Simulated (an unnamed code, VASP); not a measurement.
## One calculation of KTaO3, two programs

```
K Ta O
1.0
     3.98830    0.00000    0.00000
     0.00000    3.98830    0.00000
     0.00000    0.00000    3.98830
K Ta O
1 1 3
Direct
  0.50000 0.50000 0.50000
  0.00000 0.00000 0.00000
  0.50000 0.00000 0.00000
  0.00000 0.50000 0.00000
  0.00000 0.00000 0.50000
```

Alike in both runs: task electric field gradients; functional PBEsol; k mesh 4 × 4 × 4; occupations fermi-dirac, width 0.02 eV; no spin polarisation.

```csv
,VASP,unnamed code
version,VASP 6.6.1,unnamed code
potentials or method,"VASP PAW PBE potentials, release 64 (K_sv, Ta_pv, O)","plane-wave PAW, scalar-relativistic"
plane-wave cutoff (eV),520,420
valence electrons in the cell,38,40
```

```csv
,VASP,unnamed code,unnamed code less VASP
gap on the k mesh at the Fermi level (eV),2.07,2.11,+0.046
pressure (GPa),0.3,-0.4,-0.73
size of Vzz on the site where it differs most (V/Å²),17.1,19.5,+2.47
```

VASP's potentials were made for PBE, not for PBEsol. With one functional, cell and mesh, what is left measures potentials, basis and numerics. VASP's potentials hold 38 valence electrons a cell and the unnamed code's 40, so a difference there can come from the potentials and not from the codes.

Spin-orbit coupling is off throughout.

Run times:

|  | VASP | unnamed code |
| --- | --- | --- |
| wall time | not given | 9.5 s |
| run on | 1 core | 1 thread |
| processor | Intel Xeon 8259CL | Intel Xeon at 2.6 GHz (Ice Lake) |
| launch command | `mpirun -np 1 vasp_std > vasp.out` | `dft run input.yaml --threads 1 --pin off --max-ram 2560MiB --backend cpu --events-out ev --progress --plain --runs-dir out` |

Each run was timed once on a host shared with other jobs, which can slow it. A run may also have computed things that aren't shown. The unnamed code was a development build.
